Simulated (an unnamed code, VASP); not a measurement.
# One calculation of GeF5, two programs

```
CELL_PARAMETERS angstrom
1.66355 -5.66014 0.00000
1.66355 5.66014 0.00000
0.00000 0.00000 3.89345
ATOMIC_POSITIONS crystal
Ge 0.00000 0.00000 0.00000
F 0.39305 0.60695 0.00000
F 0.60695 0.39305 0.00000
F 0.50000 0.50000 0.50000
F 0.88857 0.11143 0.50000
F 0.11143 0.88857 0.50000
```

Change from the starting cell: species swapped into the HfPd5 type (Cmmm, No. 65).

Alike in both runs: functional PBE; k mesh 12 × 12 × 10; occupations gaussian, width 0.1 eV; no spin polarisation.

The unnamed code relaxed the structure, and its values are those at the end. VASP's run is a single point on that final structure, the one shown.

```csv
,VASP,unnamed code
version,VASP 6.6.1,unnamed code
potentials or method,"VASP PAW PBE potentials, release 64 (Ge_d, F)","scalar-relativistic, plane waves, PAW"
plane-wave cutoff (eV),520,420
valence electrons in the cell,49,49
```

The unnamed code gave:

- gap on the k mesh at the Fermi level (eV): none
- pressure (GPa): 0.0
- rms of the force components (eV/Å): 0.003

**Question.** Estimate VASP's values.

**Answer.** gap on the k mesh at the Fermi level (eV): none; pressure (GPa): 0.0; rms of the force components (eV/Å): 0.017.

A gap of «none» marks a metal or a gap that the smearing closes.

How long it took:

|  | unnamed code | VASP |
| --- | --- | --- |
| wall time | 13 min | not given |
| run on | 1 thread | 1 core |
| processor | Intel Xeon at 2.5 GHz (Skylake/Cascade Lake) | Intel Xeon 6975P-C (Granite Rapids) |
| launch command | `dft run input.yaml --threads 1 --pin off --max-ram 2560MiB --backend cpu --events-out ev --progress --plain --runs-dir out` | `mpirun -np 1 vasp_std > vasp.out` |

Each time is that of a single run on a host shared with other jobs, which can slow it. The unnamed code's time covers its whole relaxation, of 11 steps. The unnamed code was a development build. These times show the scale of the cost.
